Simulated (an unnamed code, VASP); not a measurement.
One calculation of Zr, two programs

```
Zr
1.0
     3.14397    0.00000    0.00000
    -1.57198    2.72275    0.00000
     0.00000    0.00000    5.08946
Zr
2
Cartesian
  0.0000 1.8152 1.2724
  1.5720 0.9076 3.8171
```

Alike in both runs: task single point; functional LDA; k mesh 7 × 7 × 4; occupations fermi-dirac, width 0.1 eV; no spin polarisation.

```csv
,VASP,unnamed code
version,VASP 6.6.1,unnamed code
potentials or method,"VASP PAW LDA potentials, release 64 (Zr_sv), cutoff 520 eV","plane waves (420 eV) with PAW, scalar-relativistic"
valence electrons in the cell,24,24
```

```csv
,VASP,unnamed code,unnamed code less VASP
pressure (GPa),0.2,0.1,-0.09
"traceless stress, the component that is largest in VASP (GPa)",-0.36,-0.40,-0.037
```

LDA's correlation is that of Perdew and Zunger in VASP and of Perdew and Wang (1992) in the unnamed code.

Run times:

- unnamed code: 0.54 s of wall time on 2 threads of an Arm Neoverse V2, started by `dft run input.yaml --threads 2 --pin off --max-ram 5120MiB --backend cpu --events-out ev --progress --plain --runs-dir out`.

Each run was timed once on a host shared with other jobs, which can slow it. A run may also have computed things that aren't shown. The unnamed code was a development build. These times show the scale of the cost.
